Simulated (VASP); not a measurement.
Wanted: the native input for a VASP 6.6.1 run.

| Item | Value |
| --- | --- |
| Task | relaxation of cell and atoms |
| Functional | PBE |
| Potentials or basis | VASP PAW PBE potentials, release 64 (Na_pv, B) |
| Cutoff | 500 eV |
| k mesh | 5 × 5 × 4 |
| Occupations | gaussian, width 0.2 eV |
| Spin | no spin polarisation |
| Dipole correction | no |
| Further INCAR settings | ALGO = Normal; EDIFF = 1e-07; IBRION = 2; EDIFFG = -0.08; NSW = 36; ISIF = 3 |

The structure of NaB4 lies in POSCAR:

```
NaB4
1.0
    3.8337628900      0.0000000000      0.0000000000
   -1.9168814500      3.3201360600      0.0000000000
    0.0000000000      0.0000000000      3.9985990900
Na B
1 4
Direct
    0.0000000000      0.0000000000      0.0000000000
    0.5000000000      0.0000000000      0.0000000000
    0.0000000000      0.5000000000      0.0000000000
    0.5000000000      0.5000000000      0.0000000000
    0.0000000000      0.0000000000      0.5000000000
```

The cell was generated, and may not be a known phase.

One way to write it, as run:

INCAR

```
SYSTEM = NaB4
PREC = Accurate ; ENCUT = 500
EDIFF = 1E-7 ; ISMEAR = 0
SIGMA = 0.2 ; LREAL = .False.
LASPH = .True. ; NELM = 120
ALGO = Normal ; ISIF = 3
LWAVE = .False. ; LCHARG = .False.
GGA = PE ; IBRION = 2
NSW = 36 ; EDIFFG = -0.08
GGA_COMPAT = .False. ; NELMIN = 4
```

KPOINTS

```
regular mesh
0
Gamma
  5 5 4
  0 0 0
```

Potentials or basis: VASP PAW PBE potentials, release 64 (Na_pv, B).

The run is started by

```bash
$ cat potpaw_PBE.64/Na_pv/POTCAR potpaw_PBE.64/B/POTCAR > POTCAR
$ mpirun -np 1 vasp_std > vasp.out
```

It gave:

* Relaxed volume: 15.20 Å³/atom
* Relaxed cell: a = 4.276 Å, b = 4.276 Å, c = 4.800 Å, α = 90.00°, β = 90.00°, γ = 120.00°
* Space group after relaxing (to 0.1 Å): P6/mmm (No. 191)
* Energy gained by relaxing: 454.5 meV/atom
* Ionic steps: 6
* Pressure after relaxing: 0.1 GPa
* Band gap on the k mesh: zero (an odd number of electrons rules out a gap without spin polarisation)

Caveat: the k points lie up to 0.34 Å⁻¹ apart in the final cell, too coarse for converged energies and pressures of a metal; the volume moved by over 15 % at a fixed basis, so the end points are rough; an odd number of electrons without spin polarisation forces a metal; a magnetic or distorted state may lie lower.

Run time: 30 s on 1 thread of Intel Xeon 8481C, with other jobs on the host, peak memory 0.15 GiB.
